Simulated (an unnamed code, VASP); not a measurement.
# Two plane-wave programs on HfO2

The input POSCAR:

```
HfO2
1.0
    3.5766926651      0.0000000000      0.0000000000
    0.0000000000      3.5766926651      0.0000000000
    0.0000000000      0.0000000000      5.3582911391
Hf O
2 4
Direct
    0.5000000000      0.5000000000      0.5000000000
    0.0000000000      0.0000000000      0.0000000000
    0.0000000000      0.5000000000      0.6873713530
    0.5000000000      0.0000000000      0.8126286470
    0.5000000000      0.0000000000      0.3126286470
    0.0000000000      0.5000000000      0.1873713530
```

The input INCAR.step1:

```
SYSTEM = HfO2
PREC     = Accurate       ! precision mode
ENCUT    = 520            ! plane-wave cutoff, eV
ISMEAR   = 0              ! smearing method
SIGMA    = 0.01           ! smearing width, eV
LREAL    = .False.        ! projectors in reciprocal space
LASPH    = .True.         ! aspherical terms in the spheres
NELM     = 100            ! most SCF steps
NBANDS   = 31             ! bands
GGA      = PE             ! functional
ALGO     = Normal         ! electronic algorithm
EDIFF    = 1E-4           ! SCF threshold, eV
LWAVE    = .True.         ! write WAVECAR
LCHARG   = .False.        ! write CHGCAR
```

The input INCAR.step2:

```
SYSTEM = HfO2
PREC     = Accurate       ! precision mode
ENCUT    = 520            ! plane-wave cutoff, eV
EDIFF    = 1E-6           ! SCF threshold, eV
ISMEAR   = 0              ! smearing method
SIGMA    = 0.01           ! smearing width, eV
LREAL    = .False.        ! projectors in reciprocal space
LASPH    = .True.         ! aspherical terms in the spheres
NELM     = 100            ! most SCF steps
ALGO     = Normal         ! electronic algorithm
ISIF     = 2              ! what is computed and relaxed
LWAVE    = .False.        ! write WAVECAR
LCHARG   = .False.        ! write CHGCAR
METAGGA  = R2SCAN         ! meta-GGA
LMIXTAU  = .True.       
NBANDS   = 31             ! bands
ISTART   = 1
```

The input KPOINTS:

```
regular mesh
0
Gamma
  8 8 6
  0 0 0
```

Input for the unnamed code:

```yaml
crystal:
  lattice:
    - [3.5766926651, 0.0, 0.0]
    - [0.0, 3.5766926651, 0.0]
    - [0.0, 0.0, 5.3582911391]
  atoms:
    - { symbol: Hf, position: [0.5, 0.5, 0.5] }
    - { symbol: Hf, position: [0.0, 0.0, 0.0] }
    - { symbol: O, position: [0.0, 0.5, 0.687371353] }
    - { symbol: O, position: [0.5, 0.0, 0.812628647] }
    - { symbol: O, position: [0.5, 0.0, 0.312628647] }
    - { symbol: O, position: [0.0, 0.5, 0.187371353] }
kpoints:
  mp_grid: { grid: [8, 8, 6] }
  band_path:
    path:
      - [0.0, 0.0, 0.0]
      - [0.0, 0.5, 0.0]
      - [0.5, 0.5, 0.0]
      - [0.0, 0.0, 0.5]
      - [0.0, 0.5, 0.5]
      - [0.5, 0.5, 0.5]
    npoints: 1
hamiltonian:
  xc: r2scan
scf:
  occupations: { method: fixed }
  n_extra_bands: 5
output:
  forces: true
  stress: true
  eigenvalues: true
  write_density: true
  write_potential: true
  elf: true
  volumetric_format: npy
```

Change from the starting cell: uniaxial_z strain +3.0%.

Alike in both runs: task single point; functional r2SCAN; k mesh 8 × 8 × 6; no spin polarisation.

|  | VASP | unnamed code |
| --- | --- | --- |
| version | VASP 6.6.1 | unnamed code |
| potentials or method | VASP PAW PBE potentials, release 64 (Hf_pv, O) | plane waves, PAW |
| plane-wave cutoff (eV) | 520 | 500 |
| occupations | gaussian, width 0.01 eV | fixed |
| valence electrons in the cell | 44 | 76 |

```tsv
	VASP	unnamed code	unnamed code less VASP
gap on the k mesh at the Fermi level (eV)	5.27	5.30	+0.027
pressure (GPa)	-7.2	-3.9	+3.31
traceless stress, the component that is largest in VASP (GPa)	-3.93	-4.07	-0.139
rms of the force components (eV/Å)	0.039	0.002	-0.0378
```

VASP's potentials were made for PBE, not for r2SCAN. Atom by atom the forces differ by 0.038 eV/Å (rms over components). VASP's potentials hold 44 valence electrons a cell and the unnamed code's 76, so a difference there can come from the potentials and not from the codes.

Neither program's run includes spin-orbit coupling.

Run times:

|  | unnamed code | VASP |
| --- | --- | --- |
| wall time | 11 s | not given |
| run on | 2 threads | 1 core |
| processor | AMD EPYC 7R13 (Zen 3) | Intel Xeon 6975P-C (Granite Rapids) |
| launch command | `dft run input.yaml --threads 2 --pin off --max-ram 29491MiB --backend cpu --events-out ev --progress --plain --runs-dir out` | `mpirun -np 1 vasp_std > vasp.out` |

Each time is that of a single run on a host shared with other jobs, which can slow it. A time includes anything else that the run computed. The unnamed code was a development build.
